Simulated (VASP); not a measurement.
Input of a VASP 6.6.1 run:

INCAR

```
SYSTEM = Ti3H
PREC = Accurate ; ENCUT = 520
EDIFF = 1E-6 ; ISMEAR = 0
SIGMA = 0.1 ; LREAL = .FALSE.
LASPH = .TRUE. ; NELM = 60
ALGO = Normal ; ISIF = 2
LWAVE = .FALSE. ; LCHARG = .FALSE.
LDIPOL = .TRUE. ; IDIPOL = 3
DIPOL = 0.5 0.5 0.325 ; GGA = PE
NBANDS = 47
```

The input KPOINTS:

```
regular mesh
0
G
  6 6 1
  0 0 0
```

Contents of POSCAR:

```
Ti3H
1.0
    4.6037402166      0.0000000000      0.0000000000
   -2.3018701083      3.9869559800      0.0000000000
    0.0000000000      0.0000000000     22.4968207969
Ti H
6 2
Direct
    0.6666666667      0.3333333333      0.1778029010
    0.3333333333      0.6666666667      0.2195747826
    0.0000000000      0.0000000000      0.2613466643
    0.6666666667      0.3333333333      0.2980472831
    0.3333333333      0.6666666667      0.3304570154
    0.0000000000      0.0000000000      0.3776898467
    0.2757079166      0.7242920834      0.4688138334
    0.3909587501      0.6090412499      0.4688138334
```

Potentials or basis: VASP PAW PBE potentials, release 64 (Ti_sv, H).

Command:

```console
$ cat potpaw_PBE.64/Ti_sv/POTCAR potpaw_PBE.64/H/POTCAR > POTCAR
$ mpirun -np 1 vasp_std > vasp.out
```

Problem. Estimate the band gap on the k mesh.

Solution. Zero (bands 37 and 38 overlap by 0.24 eV).

Problem. What does it give for the largest force?

Solution. 2.965 eV/Å.

Forces on the atoms (eV/Å):
```
Ti   0.010 -0.006  0.128
Ti  -0.009  0.005  0.478
Ti  -0.010  0.006 -0.440
Ti  -0.001  0.001 -0.001
Ti   0.001  0.000  0.108
Ti  -0.041  0.024 -0.279
H    2.568 -1.483  0.008
H   -2.517  1.453 -0.002
```

Cost: the PBE single point behind this (8 atoms in its input) took 7 min on one MPI rank of Intel Xeon 6975P-C (Granite Rapids). The host was shared, so the time is rough.
